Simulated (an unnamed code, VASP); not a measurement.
Two plane-wave programs on SnSe2

```
CELL_PARAMETERS angstrom
3.82515 0.00000 0.00000
-1.91257 3.31268 0.00000
0.00000 0.00000 6.22708
ATOMIC_POSITIONS crystal
Sn 0.00000 0.00000 0.00000
Se 0.33333 0.66667 0.25308
Se 0.66667 0.33333 0.74692
```

Alike in both runs: task single point; functional HSE06; k mesh 6 × 6 × 2; occupations methfessel-paxton of order 1, width 0.05 eV; no spin polarisation.

|  | VASP | unnamed code |
| --- | --- | --- |
| version | VASP 6.6.1 | unnamed code |
| potentials or method | VASP PAW PBE potentials, release 64 (Sn_d, Se) | plane waves |
| plane-wave cutoff (eV) | 520 | 420 |
| valence electrons in the cell | 26 | 46 |

|  | VASP | unnamed code | unnamed code less VASP |
| --- | --- | --- | --- |
| gap on the k mesh at the Fermi level (eV) | 1.42 | 1.41 | -0.010 |
| pressure (GPa) | 0.0 | 0.1 | +0.13 |
| traceless stress, the component that is largest in VASP (GPa) | -0.17 | -0.14 | +0.023 |
| rms of the force components (eV/Å) | 0.109 | 0.102 | -0.0069 |

Atom by atom the forces differ by 0.007 eV/Å (rms over components). The functional is the same, so the differences come from potentials, cutoffs and numerics. VASP's potentials hold 26 valence electrons a cell and the unnamed code's 46, so a difference there can come from the potentials and not from the codes. The unnamed code's warnings: stress exchange threshold loose, stress scf threshold loose.

The k mesh is coarse, so the values compare programs but aren't converged.

How long it took:

- unnamed code: 13 s of wall time on 4 threads of an Intel Xeon 6975P-C (Granite Rapids), started by `dft run input.yaml --threads 4 --pin off --max-ram 3686MiB --backend cpu --events-out ev --progress --plain --runs-dir out`.

Each time is that of a single run on a host shared with other jobs, which can slow it. A time includes anything else that the run computed. The unnamed code was a development build.
